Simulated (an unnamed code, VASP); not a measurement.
One calculation of TiO2, two programs

The input INCAR:

```
SYSTEM = TiO2
  PREC = Accurate
  ENCUT = 600
  EDIFF = 1E-7
  ISMEAR = -1
  SIGMA = 0.02
  LREAL = .FALSE.
  LASPH = .TRUE.
  NELM = 120
  ALGO = Normal
  ISIF = 3
  LWAVE = .FALSE.
  LCHARG = .FALSE.
  GGA = PE
  IBRION = 2
  NSW = 100
  EDIFFG = -0.002
  GGA_COMPAT = .FALSE.
  NELMIN = 4
```

KPOINTS

```
regular mesh
0
G
  3 3 5
  0 0 0
```

File POSCAR:

```
TiO2
1.0
    4.5962600000     -0.1317250000     -0.0660630000
   -0.1317250000      4.6569960000     -0.0428510000
   -0.0422860000     -0.0274290000      3.0008300000
Ti O
2 4
Direct
   -0.0211930000     -0.0081802000      0.0225055000
    0.5110768000      0.5082384000      0.5152237000
    0.3161293000      0.3069830000      0.0048299000
    0.6942011000      0.7023125000     -0.0121499000
    0.2109133000      0.8109579000      0.4902951000
    0.8234298000      0.1945461000      0.4962048000
```

Input for the unnamed code:

```yaml
crystal:
  lattice:
    - [4.59626, -0.131725, -0.066063]
    - [-0.131725, 4.656996, -0.042851]
    - [-0.042286, -0.027429, 3.00083]
  atoms:
    - { symbol: Ti, position: [-0.021193, -0.0081802, 0.0225055] }
    - { symbol: Ti, position: [0.5110768, 0.5082384, 0.5152237] }
    - { symbol: O, position: [0.3161293, 0.306983, 0.0048299] }
    - { symbol: O, position: [0.6942011, 0.7023125, -0.0121499] }
    - { symbol: O, position: [0.2109133, 0.8109579, 0.4902951] }
    - { symbol: O, position: [0.8234298, 0.1945461, 0.4962048] }
kpoints:
  mp_grid: { grid: [3, 3, 5] }
hamiltonian:
  xc: pbe
  pseudopotentials: { kind: paw }
  dispersion: none
magnetization:
  spin_polarized: false
scf:
  occupations: { method: fermi_dirac, width: "0.02 eV" }
relax:
  cell: { stress_tol: 0.02 }
  f_tol: 0.002
  max_steps: 200
```

Alike in both runs: task relaxation of cell and atoms; functional PBE; k mesh 3 × 3 × 5; no spin polarisation.

```csv
,VASP,unnamed code
version,VASP 6.6.1,unnamed-code development build
potentials or method,"VASP PAW PBE potentials, release 64 (Ti_sv, O), cutoff 600 eV","PAW hard, scalar-relativistic"
occupations,"fermi-dirac, width 0.02 eV",fermi-dirac
```

```csv
,VASP,unnamed code,unnamed code less VASP
relaxed volume (Å³/atom),10.73,10.73,+0.001
relaxed length of the cell vector where the two differ most in proportion (Å),4.649,4.650,+0.0009
```

The k mesh is coarse, so the values compare programs but aren't converged.
